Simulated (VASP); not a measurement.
Write the native input for VASP 6.6.1 that does the following.

```yaml
Task: single point
Functional: PBE
Potentials_or_basis: VASP PAW PBE potentials, release 64 (Au)
Cutoff: 500 eV
k_mesh: 13 × 13 × 13
Occupations: fermi-dirac, width 0.1 eV
Spin: non-collinear spin, zero start, spin-orbit coupling
Starting_moments: "[[0.0, 0.0, 0.0]] μB"
Dipole_correction: no
Further_INCAR_settings: ALGO = Normal; EDIFF = 1e-06; NBANDS = 22
```

The structure of Au lies in POSCAR:

```
Au
1.0
    0.0000000000      2.0782552709      2.0782552709
    2.0782552709      0.0000000000      2.0782552709
    2.0782552709      2.0782552709      0.0000000000
Au
1
Direct
    0.0000000000      0.0000000000      0.0000000000
```

One way to write it, as run:

INCAR

```
PREC = Accurate ; ENCUT = 500
EDIFF = 1E-6 ; ISMEAR = -1
SIGMA = 0.1 ; LREAL = F
LASPH = T ; NELM = 200
ALGO = Normal ; ISIF = 2
LWAVE = F ; LCHARG = F
LNONCOLLINEAR = T ; MAGMOM = 0 0 0
LORBIT = 11 ; LSORBIT = T
GGA_COMPAT = F ; LORBMOM = T
LMAXMIX = 4 ; GGA = PE
NBANDS = 22
```

KPOINTS

```
Automatic mesh
0
Gamma
  13 13 13
```

Potentials or basis: VASP PAW PBE potentials, release 64 (Au).

The run is started by

```console
$ cat potpaw_PBE.64/Au/POTCAR > POTCAR
$ mpirun -np 1 vasp_ncl > vasp.out
```

It gave:

| Property | Result |
| --- | --- |
| Pressure | -1.3 GPa |
| Net moment | 0.00 μB per cell |
| Valence electrons inside the program's atomic spheres | Au 9.59 |

Run time: 40 s on 1 thread of Intel Xeon 8481C, with other jobs on the host, peak memory 0.22 GiB.
